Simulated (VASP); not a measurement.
Write the native input for VASP 6.6.1 that does the following.

```yaml
Task: relaxation of cell and atoms
Functional: PBEsol
Potentials_or_basis: VASP PAW PBE potentials, release 64 (Pd)
Cutoff: 500 eV
k_mesh: 9 × 9 × 9
Occupations: gaussian, width 0.1 eV
Spin: no spin polarisation
Dipole_correction: no
Further_INCAR_settings: ALGO = Normal; EDIFF = 1e-07; IBRION = 2; EDIFFG = -0.04; NSW = 90; ISIF = 3
```

The structure of Pd lies in POSCAR:

```
Pd
1.0
    1.4785467332      0.8536393545      1.9092904814
   -1.4785467332      0.8536393545      1.9092904814
    0.0000000000     -1.7072787089      1.9092904814
Pd
1
Direct
    0.0000000000      0.0000000000      0.0000000000
```

One way to write it, as run:

INCAR

```
PREC     = Accurate       # precision mode
ENCUT    = 500            # plane-wave cutoff, eV
EDIFF    = 1E-7           # SCF threshold, eV
ISMEAR   = 0              # smearing method
SIGMA    = 0.1            # smearing width, eV
LREAL    = False          # projectors in reciprocal space
LASPH    = True           # aspherical terms in the spheres
NELM     = 120            # most SCF steps
ALGO     = Normal         # electronic algorithm
ISIF     = 3              # what is computed and relaxed
LWAVE    = False          # write WAVECAR
LCHARG   = False          # write CHGCAR
GGA      = PS             # functional
IBRION   = 2              # ionic algorithm
NSW      = 90             # ionic steps
EDIFFG   = -0.04          # ionic threshold
GGA_COMPAT= False        
NELMIN   = 4
```

KPOINTS

```
Automatic mesh
0
Gamma
  9 9 9
```

Potentials or basis: VASP PAW PBE potentials, release 64 (Pd).

Command:

```bash
$ cat potpaw_PBE.64/Pd/POTCAR > POTCAR
$ mpirun -np 1 vasp_std > vasp.out
```

It gave:

The relaxed volume is 14.49 Å³/atom, the relaxed cell is a = 2.735 Å, b = 2.735 Å, c = 2.735 Å, α = 60.09°, β = 60.09°, γ = 60.09° and the space group after relaxing (to 0.05 Å) is Fm-3m (No. 225). The energy gained by relaxing is 240.4 meV/atom. The ionic steps are 8 and the pressure after relaxing is 0.0 GPa. The band gap on the k mesh is zero (band 5 reaches 10.11 eV, above the bottom of band 6 at 8.58 eV).

Caveat: the PAW data sets were made with another functional, which shifts forces and pressure a little.

Run time: 42 s on 1 thread of Intel Xeon 6975P-C, on a shared host, peak memory 0.14 GiB.
